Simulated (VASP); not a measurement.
A run of VASP 6.6.1 is set up as follows.

INCAR

```
PREC = Accurate ; ENCUT = 600
EDIFF = 1E-6 ; ISMEAR = 0
SIGMA = 0.1 ; LREAL = False
LASPH = True ; NELM = 60
ALGO = Fast ; ISIF = 3
LWAVE = False ; LCHARG = False
GGA = PE ; IBRION = 2
NSW = 100 ; EDIFFG = -0.01
KPAR = 4
```

Contents of KPOINTS:

```
Automatic mesh
0
Gamma
  16 16 16
```

File POSCAR:

```
Hf2AlN3
1.0
   -1.6846565149      1.6846565149      7.1708433543
    1.6846565149     -1.6846565149      7.1708433543
    1.6846565149      1.6846565149     -7.1708433543
Hf Al N
2 1 3
Direct
    0.8382869958      0.8382869958      0.0000000000
    0.1617130042      0.1617130042      0.0000000000
    0.5000000000      0.5000000000      0.0000000000
    0.4289657993      0.9289657993      0.5000000000
    0.0710342007      0.5710342007      0.5000000000
    0.7500000000      0.2500000000      0.5000000000
```

Potentials or basis: VASP PAW PBE potentials, release 64 (Hf_pv, Al, N).

Command:

```bash
$ cat potpaw_PBE.64/Hf_pv/POTCAR potpaw_PBE.64/Al/POTCAR potpaw_PBE.64/N/POTCAR > POTCAR
$ mpirun -np 4 vasp_std > vasp.out
```

Q: Predict the relaxed volume.

A: 13.48 Å³/atom.

Q: Estimate the relaxed cell.

A: a = 7.537 Å, b = 7.537 Å, c = 7.537 Å, α = 154.22°, β = 154.22°, γ = 36.78°.

Q: What does it give for the band gap on the k mesh?

A: Zero (bands 19 and 20 overlap by 1.51 eV).

Q: What does it give for the space group after relaxing (to 0.1 Å)?

A: I-4m2 (No. 119).

Forces in eV/Å, atoms in the order of the input:
```
Hf   0.000  0.000 -0.006
Hf   0.000  0.000  0.006
Al   0.000  0.000  0.000
N    0.000  0.000 -0.005
N    0.000  0.000  0.005
N    0.000  0.000  0.000
```

Caveat: spin-orbit coupling is left out, which moves the levels of the heavy elements.

Time and hardware: the PBE cell relaxation behind this (6 atoms in its input) took 65 min on 4 MPI ranks of virtual AMD Turin. The host was shared, so the time is rough.
